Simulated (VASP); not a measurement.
# ZnS in VASP: notebook, part 2 of 2

VASP 6.6.1. The steps go on from the part before.

**3. Relaxation of the atoms, LDA (equal xy, yz and zx engineering shears of +0.5 %)**

The input, INCAR:

```
SYSTEM = ZnS
ALGO = Normal
EDIFF = 1E-7
EDIFFG = -0.002
ENCUT = 450
GGA = CA
GGA_COMPAT = .FALSE.
IBRION = 2
ISIF = 2
ISMEAR = 0
LASPH = .TRUE.
LCHARG = .FALSE.
LREAL = .FALSE.
LWAVE = .FALSE.
NELM = 120
NELMIN = 4
NSW = 50
PREC = Accurate
SIGMA = 0.01
```

The input, KPOINTS:

```
k-points
0
G
  8 8 8
  0 0 0
```

The input, POSCAR:

```
ZnS
1.0
    0.0132423456      2.6550902992      2.6550902992
    2.6550902992      0.0132423456      2.6550902992
    2.6550902992      2.6550902992      0.0132423456
Zn S
1 1
Direct
    0.7500000000      0.7500000000      0.7500000000
    0.0000000000      0.0000000000      0.0000000000
```

Potentials or basis: VASP PAW LDA potentials, release 64 (Zn, S).

Launch:

```bash
$ cat potpaw_LDA.64/Zn/POTCAR potpaw_LDA.64/S/POTCAR > POTCAR
$ mpirun -np 1 vasp_std > vasp.out
```

Run time: 32 s. Hardware: 1 thread of Intel Xeon 8481C, shared host; peak memory 0.16 GiB.

The run converged. Its results:

* Free energy: -8.2066 eV
* Energy gained by relaxing: 0.1 meV/atom
* Ionic steps: 3
* Pressure after relaxing: 0.2 GPa
* Band gap on the k mesh: 2.14 eV

Stress tensor (GPa, compression positive):
```
 0.15 -0.26 -0.26
-0.26  0.15 -0.26
-0.26 -0.26  0.15
```

Step by step:
| step | energy change (eV) | largest force (eV/Å) | pressure (GPa) |
| --- | --- | --- | --- |
| 1 | 0.0000 | 0.0575 | 0.16 |
| 2 | -0.0002 | 0.0209 | 0.15 |
| 3 | -0.0003 | 0.0004 | 0.15 |

Final structure:
```cif
data_structure
_symmetry_space_group_name_H-M 'P 1'
_symmetry_Int_Tables_number 1
_cell_length_a 3.7549
_cell_length_b 3.7549
_cell_length_c 3.7549
_cell_angle_alpha 59.670
_cell_angle_beta 59.670
_cell_angle_gamma 59.670
_cell_volume 37.15
loop_
_atom_site_label
_atom_site_type_symbol
_atom_site_fract_x
_atom_site_fract_y
_atom_site_fract_z
_atom_site_occupancy
Zn1 Zn 0.75047 0.75047 0.75047 1
S1 S 0.99953 0.99953 0.99953 1
```

Levels at points of the mesh, in eV from the valence-band top:
| k point | band 7 | band 8 | band 9 | band 10 | band 11 | band 12 |
| --- | --- | --- | --- | --- | --- | --- |
| (0.00, 0.00, 0.00) | -0.04 | 0.00 | 0.00 | 2.14 | 6.13 | 6.23 |
| (0.50, 0.00, 0.00) | -5.79 | -1.01 | -0.97 | 3.20 | 6.71 | 6.74 |
| (0.50, 0.50, 0.00) | -4.92 | -2.52 | -2.46 | 3.04 | 3.87 | 11.14 |
| (0.50, 0.50, 0.50) | -5.81 | -0.95 | -0.95 | 3.28 | 6.79 | 6.79 |

Caveat: the cell differs from its parent crystal (equal xy, yz and zx engineering shears of +0.5 %).

**4. Single point, LDA**

This run uses another cell than the first one, of 18.30 Å³/atom.

The input, INCAR:

```
PREC = Accurate ; ENCUT = 500
EDIFF = 1E-6 ; ISMEAR = 0
SIGMA = 0.01 ; LREAL = F
LASPH = T ; NELM = 120
ALGO = Normal ; ISIF = 2
LWAVE = F ; LCHARG = F
GGA = CA ; NBANDS = 16
GGA_COMPAT = F
```

The input, KPOINTS:

```
Automatic mesh
0
Gamma
  8 8 8
```

The input, POSCAR:

```
ZnS
1.0
    0.0000000000      2.6352267808      2.6352267808
    2.6352267808      0.0000000000      2.6352267808
    2.6352267808      2.6352267808      0.0000000000
Zn S
1 1
Direct
    0.7500000000      0.7500000000      0.7500000000
    0.0000000000      0.0000000000      0.0000000000
```

Potentials or basis: VASP PAW LDA potentials, release 64 (Zn, S).

Launch:

```bash
$ cat potpaw_LDA.64/Zn/POTCAR potpaw_LDA.64/S/POTCAR > POTCAR
$ mpirun -np 1 vasp_std > vasp.out
```

OUTCAR:

```text
PREC = Accurate
   ENCUT = 500
   EDIFF = 1E-6
   ISMEAR = 0
   LREAL = F
   LASPH = T
   NELM = 120
   ISIF = 2
   GGA = CA

 ion  position               nearest neighbor table
   1  0.750  0.750  0.750-   2 2.28   2 2.28   2 2.28   2 2.28
   2  0.000  0.000  0.000-   1 2.28   1 2.28   1 2.28   1 2.28

  LATTYP: Found a face centered cubic cell.
 ALAT       =     5.2704535616

  Lattice vectors:

 A1 = (   0.0000000000,   2.6352267808,   2.6352267808)
[... 642 lines left out ...]
------------------------ aborting loop because EDIFF is reached ----------------------------------------

  FORCE on cell =-STRESS in cart. coord.  units (eV):
  Direction    XX          YY          ZZ          XY          YZ          ZX
  --------------------------------------------------------------------------------------
  -------------------------------------------------------------------------------------
  Total        0.3595499      0.3595499      0.3595499      0.0000000      0.0000000     -0.0000000
  in kB       15.7393141     15.7393141     15.7393141      0.0000000      0.0000000     -0.0000000
  external PRESSURE =      15.7393141 kB  Pullay stress =       0.0000000 kB

 VOLUME and BASIS-vectors are now :
 -----------------------------------------------------------------------------
  energy-cutoff  :      500.00
  volume of cell :       36.60
      direct lattice vectors                 reciprocal lattice vectors
     0.000000000  2.635226781  2.635226781    -0.189736991  0.189736991  0.189736991
     2.635226781  0.000000000  2.635226781     0.189736991 -0.189736991  0.189736991
     2.635226781  2.635226781  0.000000000     0.189736991  0.189736991 -0.189736991

 POSITION                                       TOTAL-FORCE (eV/Angst)
 -----------------------------------------------------------------------------------
      3.95284      3.95284      3.95284         0.000000      0.000000     -0.000000
      0.00000      0.00000      0.00000        -0.000000     -0.000000      0.000000
 -----------------------------------------------------------------------------------
    total drift:                                0.000001      0.000001      0.000001

  FREE ENERGIE OF THE ION-ELECTRON SYSTEM (eV)
  ---------------------------------------------------
  free  energy   TOTEN  =        -8.2040865951 eV

  energy  without entropy=       -8.2040865951  energy(sigma->0) =       -8.20408660
```

OSZICAR:

```text
N       E                     dE             d eps       ncg     rms          rms(c)
DAV:   1     0.790203083369E+02    0.79020E+02   -0.83951E+03   928   0.133E+03
DAV:   2    -0.367074508912E+01   -0.82691E+02   -0.77565E+02  1040   0.256E+02
DAV:   3    -0.860216400463E+01   -0.49314E+01   -0.49116E+01  1208   0.599E+01
DAV:   4    -0.864622228991E+01   -0.44058E-01   -0.44048E-01  1112   0.595E+00
DAV:   5    -0.864666918307E+01   -0.44689E-03   -0.44689E-03  1200   0.567E-01    0.789E+00
DAV:   6    -0.824239851245E+01    0.40427E+00   -0.75761E-01  1392   0.321E+01    0.605E+00
DAV:   7    -0.821100039104E+01    0.31398E-01   -0.23978E-01  1160   0.514E+00    0.285E+00
DAV:   8    -0.820464330415E+01    0.63571E-02   -0.58767E-03  1384   0.142E+00    0.628E-01
DAV:   9    -0.820407626458E+01    0.56704E-03   -0.12907E-03  1064   0.263E-01    0.772E-02
DAV:  10    -0.820409095001E+01   -0.14685E-04   -0.11121E-04  1144   0.975E-02    0.381E-02
DAV:  11    -0.820408646692E+01    0.44831E-05   -0.14684E-05  1440   0.760E-02    0.755E-03
DAV:  12    -0.820408659507E+01   -0.12815E-06   -0.14480E-06   792   0.124E-02
   1 F= -.82040866E+01 E0= -.82040866E+01  d E =-.942943E-53
```

stdout:

```text
POSCAR found type information on POSCAR ZnS
 POSCAR found :  2 types and       2 ions
 scaLAPACK will be used
 LDA part: xc-table for (Slater(with rela. corr.)+CA(PZ))
 , standard interpolation
 POSCAR, INCAR and KPOINTS ok, starting setup
 FFT: planning ... GRIDC
 FFT: planning ... GRID_SOFT
 FFT: planning ... GRID
 WAVECAR not read
 entering main loop
```

Wall time 9.3 s (1 thread of Intel Xeon (Emerald Rapids), shared host); peak memory 0.14 GiB.

Results:

```yaml
Free_energy: -8.2041 eV
Pressure: 1.6 GPa
Band_gap_on_the_k_mesh: 2.23 eV
```

As with any semilocal functional, this LDA gap is likely too small.

**5. The runs side by side**

```tsv
task	cell	cutoff (eV)	gap on the mesh (eV)	pressure (GPa)
single point	a = 3.746 Å, angles 60.0°, 2 atoms, atomic positions A	500	2.15	0.2
relaxation of the atoms	atoms relaxed from a = 3.755 Å, angles 59.7°, 2 atoms, atomic positions B	450	2.14	0.2
single point	a = 3.727 Å, angles 60.0°, 2 atoms, atomic positions B	500	2.23	1.6
```

Alike in all rows: level LDA; potentials or basis VASP PAW LDA potentials, release 64 (Zn, S); no spin polarisation; k mesh 8 × 8 × 8; smearing gaussian 0.01 eV.

Total energies depend on the potentials used, so only differences within one code and one set of settings carry meaning.
